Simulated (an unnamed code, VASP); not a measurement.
## One calculation of La3AsPt2, two programs

```
La As Pt
1.0
     7.46911    0.00000    0.00000
    -3.73456    6.46844    0.00000
     0.00000    0.00000    3.98123
La As Pt
3 1 2
Cartesian
  3.7346 0.0000 1.9906
  1.8673 3.2342 1.9906
  -1.8673 3.2342 1.9906
  0.0000 0.0000 0.0000
  0.0000 4.3123 0.0000
  3.7346 2.1561 0.0000
```

Change from the starting cell: species swapped into the CeB2Ru3 type (P6/mmm, No. 191).

Alike in both runs: functional PBE; k mesh 3 × 3 × 6; occupations gaussian, width 0.1 eV; no spin polarisation.

The unnamed code relaxed the structure, and its values are those at the end. VASP's run is a single point on that final structure, the one shown.

|  | VASP | unnamed code |
| --- | --- | --- |
| version | VASP 6.6.1 | unnamed code |
| potentials or method | VASP PAW PBE potentials, release 64 (La, As, Pt) | scalar-relativistic, plane waves, PAW |
| plane-wave cutoff (eV) | 520 | 420 |
| valence electrons in the cell | 58 | 84 |

The unnamed code gave:

| Property | Result |
| --- | --- |
| gap on the k mesh at the Fermi level (eV) | none |
| pressure (GPa) | 0.1 |

What did VASP give for the same quantities?

gap on the k mesh at the Fermi level (eV): none; pressure (GPa): 0.0.

A gap of «none» marks a metal or a gap that the smearing closes. With one functional, cell and mesh, what is left measures potentials, basis and numerics. VASP's potentials hold 58 valence electrons a cell and the unnamed code's 84, so a difference there can come from the potentials and not from the codes.

Neither program's run includes spin-orbit coupling.

Run times:

- unnamed code: 125 s of wall time on 1 thread of an Arm Neoverse N1, started by `dft run input.yaml --threads 1 --pin off --max-ram 2560MiB --backend cpu --events-out ev --progress --plain --runs-dir out`.

Each time is that of a single run on a shared host, so it is rough. The unnamed code's time covers its whole relaxation, of 8 steps. The unnamed code was a development build. These times show the scale of the cost.
